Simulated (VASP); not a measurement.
# Hf2Pd2Se2Br2O3 (P-1) in VASP: electric field gradients with PBE

Aim: the electric field gradients of Hf2Pd2Se2Br2O3 with PBE.

Everything below comes from runs of VASP 6.6.1. Logs are shortened: lines on timing, memory, paths and dates and some standing lists are left out, and cuts for length are marked.

**1. The cell of the first run**

The typed cell holds 11 atoms: a = 5.607 Å, b = 5.574 Å, c = 8.642 Å, α = 75.02°, β = 81.24°, γ = 74.12°.

**2. Electric field gradients, PBE**

The input, INCAR:

```
SYSTEM = Hf2Pd2Se2Br2O3
ALGO = Normal ; EDIFF = 1E-8
ENCUT = 520 ; GGA = PE
ISIF = 2 ; ISMEAR = -1
LASPH = .TRUE. ; LCHARG = .FALSE.
LEFG = .TRUE. ; LREAL = .FALSE.
LWAVE = .FALSE. ; NBANDS = 53
NELM = 100 ; PREC = Accurate
SIGMA = 0.05
```

The input, KPOINTS:

```
k-points
0
G
  5 5 4
  0 0 0
```

The input, POSCAR:

```
Hf2Pd2Se2Br2O3
1.0
    5.6066300000     -0.0934600000     -0.0140900000
    1.6139300000      5.3351200000      0.0025100000
    1.3691600000      1.9152900000      8.3154300000
Hf Pd Se Br O
2 2 2 2 3
Direct
    0.2331700000      0.6516100000      0.0228400000
    0.7668300000      0.3483900000      0.9771600000
    0.0000000000      0.5000000000      0.5000000000
    0.0000000000      0.0000000000      0.5000000000
    0.0241900000      0.3391700000      0.2533100000
    0.9758100000      0.6608300000      0.7466900000
    0.5000000000      0.5000000000      0.5000000000
    0.5000000000      0.0000000000      0.5000000000
    0.4479200000      0.3572400000      0.9210100000
    0.5520800000      0.6427600000      0.0789900000
    0.0000000000      0.0000000000      0.0000000000
```

Potentials or basis: VASP PAW PBE potentials, release 64 (Hf_pv, Pd, Se, Br, O).

The run is started by

```bash
cat potpaw_PBE.64/Hf_pv/POTCAR potpaw_PBE.64/Pd/POTCAR potpaw_PBE.64/Se/POTCAR potpaw_PBE.64/Br/POTCAR potpaw_PBE.64/O/POTCAR > POTCAR
mpirun -np 1 vasp_std > vasp.out
```

OUTCAR:

```text
SYSTEM = Hf2Pd2Se2Br2O3
   EDIFF = 1E-8
   ENCUT = 520
   GGA = PE
   ISIF = 2
   ISMEAR = -1
   LASPH = .TRUE.
   LREAL = .FALSE.
   NELM = 100
   PREC = Accurate

 ion  position               nearest neighbor table
   1  0.233  0.652  0.023-  10 1.91  11 2.00   9 2.06   5 2.64   6 2.95   2 3.03   2 3.60
   2  0.767  0.348  0.977-   9 1.91  11 2.00  10 2.06   6 2.64   5 2.95   1 3.03   1 3.60
   3  0.000  0.500  0.500-   5 2.49   6 2.49   4 2.79   4 2.79   7 2.80   7 2.80
   4  0.000  0.000  0.500-   5 2.47   6 2.47   3 2.79   3 2.79   8 2.80   8 2.80
   5  0.024  0.339  0.253-   4 2.47   3 2.49   1 2.64   2 2.95
   6  0.976  0.661  0.747-   4 2.47   3 2.49   2 2.64   1 2.95
   7  0.500  0.500  0.500-   8 2.79   8 2.79   3 2.80   3 2.80
   8  0.500  0.000  0.500-   7 2.79   7 2.79   4 2.80   4 2.80
   9  0.448  0.357  0.921-   2 1.91   1 2.06
  10  0.552  0.643  0.079-   1 1.91   2 2.06
  11  0.000  0.000  0.000-   1 2.00   2 2.00

  LATTYP: Found a triclinic cell.
 ALAT       =     6.7387988296
 B/A-ratio  =     2.1088370509
 C/A-ratio  =     0.8271344811
 COS(alpha) =     0.0191801526
 COS(beta)  =     0.5995054336
 COS(gamma) =     0.6603218340

  Lattice vectors:

 A1 = (   3.9927000000,  -5.4285800000,  -0.0166000000)
 A2 = (  10.9684900000,  -3.6067500000,   8.2847400000)
 A3 = (  -1.6139300000,  -5.3351200000,  -0.0025100000)

Analysis of symmetry for initial positions (statically):
=====================================================================
 Subroutine PRICEL returns:
 Original cell was already a primitive cell.

 Routine SETGRP: Setting up the symmetry group for a
 triclinic supercell.

 Subroutine GETGRP returns: Found  2 space group operations
 (whereof  2 operations were pure point group operations)
 out of a pool of  2 trial point group operations.

The static configuration has the point symmetry S_2 .

Analysis of symmetry for dynamics (positions and initial velocities):
=====================================================================
 Subroutine PRICEL returns:
 Original cell was already a primitive cell.

 Routine SETGRP: Setting up the symmetry group for a
 triclinic supercell.
[... 1531 lines left out ...]
  in kB        2.1733665    -15.7492713     -1.2942146     -0.8864365     -1.2603604      0.0987454
  external PRESSURE =      -4.9567065 kB  Pullay stress =       0.0000000 kB

 VOLUME and BASIS-vectors are now :
 -----------------------------------------------------------------------------
  energy-cutoff  :      520.00
  volume of cell :      250.02
      direct lattice vectors                 reciprocal lattice vectors
     5.606630000 -0.093460000 -0.014090000     0.177423347 -0.053664503 -0.016852750
     1.613930000  5.335120000  0.002510000     0.003000480  0.186549979 -0.043462027
     1.369160000  1.915290000  8.315430000     0.000299728 -0.000147241  0.120242926

 POSITION                                       TOTAL-FORCE (eV/Angst)
 -----------------------------------------------------------------------------------
      2.39022      3.49837      0.18827         0.048299     -0.020004     -0.052005
      6.19950      3.65858      8.11558        -0.048299      0.020004      0.052005
      1.49154      3.62520      4.15897         0.000000      0.000000      0.000000
      0.68458      0.95764      4.15771        -0.000000      0.000000      0.000000
      1.02984      2.29241      2.10689         0.023095     -0.002031     -0.071055
      7.55988      4.86454      6.19696        -0.023095      0.002031      0.071055
      4.29486      3.57847      4.15192         0.000000      0.000000      0.000000
      3.48789      0.91091      4.15067        -0.000000      0.000000      0.000000
      4.34889      3.62806      7.65318         0.064937      0.107766      0.064149
      4.24083      3.52889      0.65067        -0.064937     -0.107766     -0.064149
      0.00000      0.00000      0.00000         0.000000      0.000000      0.000000
 -----------------------------------------------------------------------------------
    total drift:                                0.000000     -0.000000     -0.000000

  FREE ENERGIE OF THE ION-ELECTRON SYSTEM (eV)
  ---------------------------------------------------
  free  energy   TOTEN  =       -69.2450697960 eV

  energy  without entropy=      -69.2221497820  energy(sigma->0) =      -69.23360979

 Electric field gradients (V/A^2)
---------------------------------------------------------------------
 ion       V_xx      V_yy      V_zz      V_xy      V_xz      V_yz
---------------------------------------------------------------------
   1     -81.574  -299.072   380.646   293.033   -80.345   -57.909
   2     -81.574  -299.072   380.646   293.033   -80.345   -57.909
   3      37.098   -45.290     8.192   -22.003    -0.569   -41.148
   4      33.269   -34.786     1.517   -13.974    -3.647    41.710
   5    -188.474    79.183   109.292    37.938    18.243     6.527
   6    -188.474    79.183   109.292    37.938    18.243     6.527
   7     207.403   390.319  -597.722   139.836     7.130   -18.329
   8     174.510   373.582  -548.091   136.699    -6.414    16.317
   9     -10.664     2.586     8.077    -7.023   -10.661   -22.845
  10     -10.664     2.586     8.077    -7.023   -10.661   -22.845
  11      -2.105    -6.240     8.345    -1.965   -15.224    13.664
---------------------------------------------------------------------

 Electric field gradients after diagonalization (V/A^2)
 (convention: |V_zz| > |V_xx| > |V_yy|)
----------------------------------------------------------------------
 ion       V_xx      V_yy      V_zz     asymmetry (V_yy - V_xx)/ V_zz
----------------------------------------------------------------------
   1     414.232    88.656  -502.888       0.647
   2     414.232    88.656  -502.888       0.647
   3      46.656    24.549   -71.206       0.310
   4      42.544    20.565   -63.109       0.348
   5     113.069    81.650  -194.718       0.161
   6     113.069    81.650  -194.718       0.161
   7     466.102   132.080  -598.182       0.558
   8     443.280   105.211  -548.491       0.616
   9     -27.060    -1.585    28.646       0.889
  10     -27.060    -1.585    28.646       0.889
  11     -18.106    -6.211    24.317       0.489
----------------------------------------------------------------------

           NMR quadrupolar parameters

 Cq : quadrupolar parameter    Cq=e*Q*V_zz/h
 eta: asymmetry parameters     (V_yy - V_xx)/ V_zz
 Q  : nuclear electric quadrupole moment in mb (millibarn)
----------------------------------------------------------------------
 ion       Cq(MHz)       eta       Q (mb)
----------------------------------------------------------------------
   1      -1.216       0.647       1.000
   2      -1.216       0.647       1.000
   3      -0.172       0.310       1.000
   4      -0.153       0.348       1.000
   5      -0.471       0.161       1.000
   6      -0.471       0.161       1.000
   7      -1.446       0.558       1.000
   8      -1.326       0.616       1.000
   9       0.069       0.889       1.000
  10       0.069       0.889       1.000
  11       0.059       0.489       1.000
----------------------------------------------------------------------
```

Run time: 23 min. Hardware: 1 thread of Intel Xeon 8481C, shared host; peak memory 0.79 GiB.

Results:

- Free energy: -69.2451 eV
- Pressure: -0.5 GPa
- Largest force: 0.141 eV/Å
- Band gap on the k mesh: zero (bands 42 and 43 overlap by 1.14 eV)
- Largest electric field gradient by atom: Hf -502.9; Pd -71.2, -63.1; Se -194.7; Br -598.2, -548.5; O +28.6, +24.3 (each value once) V/Å²

Forces on the atoms (eV/Å):
```
Hf   0.048 -0.020 -0.052
Hf  -0.048  0.020  0.052
Pd   0.000  0.000  0.000
Pd   0.000  0.000  0.000
Se   0.023 -0.002 -0.071
Se  -0.023  0.002  0.071
Br   0.000  0.000  0.000
Br   0.000  0.000  0.000
O    0.065  0.108  0.064
O   -0.065 -0.108 -0.064
O    0.000  0.000  0.000
```

Electric field gradients, principal values (V/Å²):
| atom | least | middle | greatest (by size) |
| --- | --- | --- | --- |
| 1 Hf | 88.656 | 414.232 | -502.888 |
| 2 Hf | 88.656 | 414.232 | -502.888 |
| 3 Pd | 24.549 | 46.656 | -71.206 |
| 4 Pd | 20.565 | 42.544 | -63.109 |
| 5 Se | 81.650 | 113.069 | -194.718 |
| 6 Se | 81.650 | 113.069 | -194.718 |
| 7 Br | 132.080 | 466.102 | -598.182 |
| 8 Br | 105.211 | 443.280 | -548.491 |
| 9 O | -1.585 | -27.060 | 28.646 |
| 10 O | -1.585 | -27.060 | 28.646 |
| 11 O | -6.211 | -18.106 | 24.317 |

Caveat: without QUAD_EFG the Cq values of the log hold for a quadrupole moment of 1 mb, not for the nuclei; spin-orbit coupling is left out, which moves the levels of the heavy elements.
